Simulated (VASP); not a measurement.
A run of VASP 6.6.1:

The input INCAR:

```
PREC     = Accurate       # precision mode
ENCUT    = 500            # plane-wave cutoff, eV
EDIFF    = 1E-6           # SCF threshold, eV
ISMEAR   = -1             # smearing method
SIGMA    = 0.05           # smearing width, eV
LREAL    = False          # projectors in reciprocal space
LASPH    = True           # aspherical terms in the spheres
NELM     = 120            # most SCF steps
ALGO     = Normal         # electronic algorithm
ISIF     = 2              # what is computed and relaxed
LWAVE    = False          # write WAVECAR
LCHARG   = False          # write CHGCAR
GGA      = PS             # functional
NBANDS   = 13             # bands
GGA_COMPAT= False
```

KPOINTS

```
regular mesh
0
Gamma
  13 13 13
```

POSCAR

```
Sn
1.0
   -1.8946520000      1.8946520000      1.8946520000
    1.8946520000     -1.8946520000      1.8946520000
    1.8946520000      1.8946520000     -1.8946520000
Sn
1
Direct
    0.0000000000      0.0000000000      0.0000000000
```

Potentials or basis: VASP PAW PBE potentials, release 64 (Sn_d).

Command:

```console
$ cat potpaw_PBE.64/Sn_d/POTCAR > POTCAR
$ mpirun -np 1 vasp_std > vasp.out
```

Hardware: 1 thread of Intel Xeon 8481C, with other jobs on the host.

Task: How long does it take, and how much memory?

Result: Run time: 13 s on 1 thread of Intel Xeon 8481C, with other jobs on the host, peak memory 0.15 GiB. Counts: scf iterations 10, k points 84.
